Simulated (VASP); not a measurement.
# NdH2 (Fm-3m) in VASP: notebook

The runs below take NdH2 through single point, with PBE.

Program: VASP 6.6.1. These are calculated values, not measurements. Logs are shortened: lines on timing, memory, paths and dates and some standing lists are left out, and cuts for length are marked.

**1. The cell of the first run**

The structure is cubic, space group Fm-3m (No. 225). Conventional cell: a = 5.452 Å, b = 5.452 Å, c = 5.452 Å, α = 90.00°, β = 90.00°, γ = 90.00°. Within 3.1 Å of Nd (site symmetry m-3m) lie 8 H at 2.36 Å. H (site symmetry -43m) has 4 Nd at 2.36 Å and 6 H at 2.73 Å within 3.1 Å.

**2. Single point, PBE, collinear spin, ferromagnetic start**

INCAR

```
SYSTEM = NdH2
PREC = Accurate ; ENCUT = 520
EDIFF = 1E-6 ; ISMEAR = -1
SIGMA = 0.1 ; LREAL = .False.
LASPH = .True. ; NELM = 150
ALGO = Fast ; ISIF = 2
LWAVE = .False. ; LCHARG = .False.
ISPIN = 2 ; MAGMOM = 0.6 0.6 0 0 0 0
LORBIT = 11 ; LMAXMIX = 6
GGA = PE ; NBANDS = 29
```

KPOINTS

```
Automatic mesh
0
Gamma
  6 6 3
  0 0 0
```

POSCAR

```
NdH2
1.0
    0.0000000000      2.7260000000      2.7260000000
    2.7260000000      0.0000000000      2.7260000000
    5.4520000000      5.4520000000      0.0000000000
Nd H
2 4
Direct
    0.0000000000      0.0000000000      0.0000000000
    0.0000000000      0.0000000000      0.5000000000
    0.2500000000      0.2500000000      0.1250000000
    0.2500000000      0.2500000000      0.6250000000
    0.7500000000      0.7500000000      0.3750000000
    0.7500000000      0.7500000000      0.8750000000
```

Potentials or basis: VASP PAW PBE potentials, release 64 (Nd, H).

Launch:

```
$ cat potpaw_PBE.64/Nd/POTCAR potpaw_PBE.64/H/POTCAR > POTCAR
$ mpirun -np 1 vasp_std > vasp.out
```

OUTCAR:

```text
SYSTEM = NdH2
   PREC = Accurate
   ENCUT = 520
   EDIFF = 1E-6
   ISMEAR = -1
   LREAL = .False.
   LASPH = .True.
   NELM = 150
   ISIF = 2
   ISPIN = 2
   LORBIT = 11
   GGA = PE

 ion  position               nearest neighbor table
   1  0.000  0.000  0.000-
   2  0.000  0.000  0.500-
   3  0.250  0.250  0.125-
   4  0.250  0.250  0.625-
   5  0.750  0.750  0.375-
   6  0.750  0.750  0.875-

  LATTYP: Found a trigonal (rhomboedric) cell.
 ALAT       =     6.6773090388
 COS(alpha) =     0.8333333333

  Lattice vectors:

 A1 = (   5.4520000000,   2.7260000000,  -2.7260000000)
 A2 = (   2.7260000000,   2.7260000000,  -5.4520000000)
 A3 = (   2.7260000000,   5.4520000000,  -2.7260000000)

Analysis of symmetry for initial positions (statically):
=====================================================================
 Subroutine PRICEL returns following result:

  LATTYP: Found a face centered cubic cell.
 ALAT       =     5.4520000000
[... 12 lines left out ...]
 Subroutine GETGRP returns: Found 12 space group operations
 (whereof 12 operations were pure point group operations)
 out of a pool of 12 trial point group operations.

The static configuration has the point symmetry D_3d.

Analysis of symmetry for dynamics (positions and initial velocities):
=====================================================================
 Subroutine PRICEL returns following result:

  LATTYP: Found a face centered cubic cell.
 ALAT       =     5.4520000000
[... 12 lines left out ...]
 Subroutine GETGRP returns: Found 12 space group operations
 (whereof 12 operations were pure point group operations)
 out of a pool of 12 trial point group operations.

The dynamic configuration has the point symmetry D_3d.

Analysis of structural, dynamic, and magnetic symmetry:
=====================================================================
 Subroutine PRICEL returns following result:

  LATTYP: Found a face centered cubic cell.
 ALAT       =     5.4520000000
[... 156 lines left out ...]
   IVDW    =     0    specifies the selected vdW correction
   LEPSILON=     F    determine dielectric tensor
   LRPA    =     F    only Hartree local field effects (RPA)
 spin polarized calculation
 RMM-DIIS sequential band-by-band and
  energy-cutoff  :      520.00
  volume of cell :       81.03
 maximum number of plane-waves:      2210
 NGX is ok and might be reduce to    30
   NGX = 15   NGY = 15   NGZ = 29

 number of electron      31.9999999 magnetization       1.8364668

 number of electron      31.9999998 magnetization     -10.1256367

 number of electron      31.9999998 magnetization      -7.2210324

 Free energy of the ion-electron system (eV)
  ---------------------------------------------------
  ext. energy  EPLUGINS =         0.00000000
  ---------------------------------------------------
  free energy    TOTEN  =       -29.99791982 eV

  energy without entropy =      -29.70926688  energy(sigma->0) =      -29.85359335

 E-fermi :   4.0543     XC(G=0):  -9.8403

 val. band max:        4.0402248376   @ k =  -0.3333   0.1667   0.0000
 cond. band min:       4.0773766777   @ k =   0.1667   0.0000   0.0000
 fundamental gap:      0.0371518401
 Fermi energy:         4.0543002020

 spin component 1

 k-point     1 :       0.0000    0.0000    0.0000
  band No.  band energies     occupation
      1     -31.6912      1.00000
      2     -31.6011      1.00000
      3     -13.8526      1.00000
      4     -13.0076      1.00000
      5     -13.0076      1.00000
      6     -12.8956      1.00000
[... 485 lines left out ...]
     27       6.7798      0.00000
     28       6.8088      0.00000
 Fermi energy:         4.0543002020

 spin component 2

 k-point     1 :       0.0000    0.0000    0.0000
  band No.  band energies     occupation
      1     -33.2103      1.00000
      2     -33.1319      1.00000
      3     -14.9223      1.00000
      4     -14.1726      1.00000
      5     -14.1726      1.00000
      6     -14.0731      1.00000
[... 485 lines left out ...]
     27       4.5381      0.00786
     28       4.5835      0.00501
 [bands above 28 left out]

------------------------ aborting loop because EDIFF is reached ----------------------------------------

  FORCE on cell =-STRESS in cart. coord.  units (eV):
  Direction    XX          YY          ZZ          XY          YZ          ZX
  --------------------------------------------------------------------------------------
  -------------------------------------------------------------------------------------
  Total        2.1288473      2.1288473      2.1288473      0.0003598     -0.0003598     -0.0003598
  in kB       42.0937431     42.0937431     42.0937431      0.0071147     -0.0071147     -0.0071147
  external PRESSURE =      42.0937431 kB  Pullay stress =       0.0000000 kB

 VOLUME and BASIS-vectors are now :
 -----------------------------------------------------------------------------
  energy-cutoff  :      520.00
  volume of cell :       81.03
      direct lattice vectors                 reciprocal lattice vectors
     0.000000000  2.726000000  2.726000000    -0.183418929  0.183418929  0.183418929
     2.726000000  0.000000000  2.726000000     0.183418929 -0.183418929  0.183418929
     5.452000000  5.452000000  0.000000000     0.091709464  0.091709464 -0.091709464

 POSITION                                       TOTAL-FORCE (eV/Angst)
 -----------------------------------------------------------------------------------
      0.00000      0.00000      0.00000         0.000000      0.000000     -0.000000
      2.72600      2.72600      0.00000         0.000000      0.000000     -0.000000
      1.36300      1.36300      1.36300         0.000161      0.000161     -0.000161
      4.08900      4.08900      1.36300         0.000161      0.000161     -0.000161
      4.08900      4.08900      4.08900        -0.000161     -0.000161      0.000161
      6.81500      6.81500      4.08900        -0.000161     -0.000161      0.000161
 -----------------------------------------------------------------------------------
    total drift:                                0.000000      0.000000      0.000000

  FREE ENERGIE OF THE ION-ELECTRON SYSTEM (eV)
  ---------------------------------------------------
  free  energy   TOTEN  =       -29.9979198181 eV

  energy  without entropy=      -29.7092668799  energy(sigma->0) =      -29.85359335

 total charge

# of ion       s       p       d       f       tot
--------------------------------------------------
    1        1.990   5.463   0.453   3.249  11.155
    2        1.990   5.463   0.453   3.249  11.155
    3        0.555   0.005   0.000   0.000   0.560
    4        0.555   0.005   0.000   0.000   0.560
    5        0.555   0.005   0.000   0.000   0.560
    6        0.555   0.005   0.000   0.000   0.560
--------------------------------------------------
tot          6.200  10.946   0.907   6.498  24.551

 magnetization (x)

# of ion       s       p       d       f       tot
--------------------------------------------------
    1        0.014   0.112  -0.086  -3.186  -3.146
    2        0.014   0.112  -0.086  -3.186  -3.146
    3        0.016  -0.002   0.000   0.000   0.014
    4        0.016  -0.002   0.000   0.000   0.014
    5        0.016  -0.002   0.000   0.000   0.014
    6        0.016  -0.002   0.000   0.000   0.014
--------------------------------------------------
tot          0.089   0.219  -0.172  -6.372  -6.236
```

Wall time 12 min (1 thread of Intel Xeon Platinum 8559C (Emerald Rapids), shared host); peak memory 0.31 GiB.

Results:

```
Free energy                                           : -29.9979 eV
Pressure                                              : 4.2 GPa
Net moment                                            : -7.22 μB per cell
Site moments                                          : Nd -3.15; H +0.01 μB
Valence electrons inside the program's atomic spheres : Nd 11.15; H 0.56
```

Levels at points of the mesh, in eV from the Fermi level:
Spin up:
| k point | band 9 | band 10 | band 11 | band 12 | band 13 | band 14 | band 15 | band 16 |
| --- | --- | --- | --- | --- | --- | --- | --- | --- |
| (0.00, 0.00, 0.00) | -6.62 | -5.23 | -2.51 | -1.97 | 1.71 | 1.71 | 1.71 | 1.83 |
| (0.50, 0.00, 0.00) | -5.23 | -4.70 | -2.55 | -2.51 | -1.07 | 1.83 | 1.83 | 1.83 |
Spin down:
```tsv
k point	band 16	band 17	band 18	band 19	band 20	band 21	band 22	band 23	band 24	band 25
(0.00, 0.00, 0.00)	-0.33	-0.32	-0.17	-0.16	0.46	0.46	0.70	0.70	0.71	1.23
(0.50, 0.00, 0.00)	-0.33	-0.17	-0.17	-0.17	-0.16	0.10	0.45	0.46	0.46	0.46
```

Caveat: the magnetic or orbital state may not be the lowest; the cell stands under pressure; spin-orbit coupling is left out, which moves the levels of the heavy elements; semilocal functionals describe open f shells poorly, which spoils levels, moments and volumes. The state reached can hang on the start; a lower one may exist.

**3. Single point, PBE, collinear spin, ferromagnetic start**

INCAR

```
SYSTEM = NdH2
ALGO = Normal
EDIFF = 1E-7
ENCUT = 520
GGA = PE
ISIF = 2
ISMEAR = -1
ISPIN = 2
LASPH = .True.
LCHARG = .True.
LELF = .True.
LMAXMIX = 6
LORBIT = 11
LREAL = .False.
LVHAR = .True.
LWAVE = .False.
MAGMOM = 0.6 0.6 0 0 0 0
NBANDS = 29
NELM = 150
PREC = Accurate
SIGMA = 0.1
```

KPOINTS

```
k-points
0
Gamma
  6 6 3
  0 0 0
```

POSCAR is that of step 2.

Potentials or basis: VASP PAW PBE potentials, release 64 (Nd, H).

Launch:

```
$ cat potpaw_PBE.64/Nd/POTCAR potpaw_PBE.64/H/POTCAR > POTCAR
$ mpirun -np 1 vasp_std > vasp.out
```

It took 2.8 min on 1 thread of Intel Xeon Platinum 8559C (Emerald Rapids), shared host; peak memory 0.29 GiB.

The run converged. Its results:

```
Free energy                                           : -30.5474 eV
Pressure                                              : 1.9 GPa
Net moment                                            : 7.34 μB per cell
Site moments                                          : Nd +3.13; H -0.01 μB
Valence electrons inside the program's atomic spheres : Nd 11.13; H 0.56
```

Levels at points of the mesh, in eV from the Fermi level:
Spin up:
| k point | band 17 | band 18 | band 19 | band 20 | band 21 | band 22 |
| --- | --- | --- | --- | --- | --- | --- |
| (0.00, 0.00, 0.00) | -0.33 | -0.32 | 0.07 | 0.20 | 0.20 | 0.20 |
| (0.50, 0.00, 0.00) | -0.52 | -0.52 | -0.32 | 0.07 | 0.37 | 0.37 |
Spin down:
| k point | band 9 | band 10 | band 11 | band 12 | band 13 | band 14 | band 15 | band 16 |
| --- | --- | --- | --- | --- | --- | --- | --- | --- |
| (0.00, 0.00, 0.00) | -6.44 | -5.05 | -2.38 | -1.92 | 1.65 | 1.83 | 1.83 | 1.83 |
| (0.50, 0.00, 0.00) | -5.05 | -4.52 | -2.41 | -2.38 | -0.88 | 1.65 | 2.01 | 2.01 |

Caveat: the magnetic or orbital state may not be the lowest; spin-orbit coupling is left out, which moves the levels of the heavy elements; semilocal functionals describe open f shells poorly, which spoils levels, moments and volumes. The state reached can hang on the start; a lower one may exist.
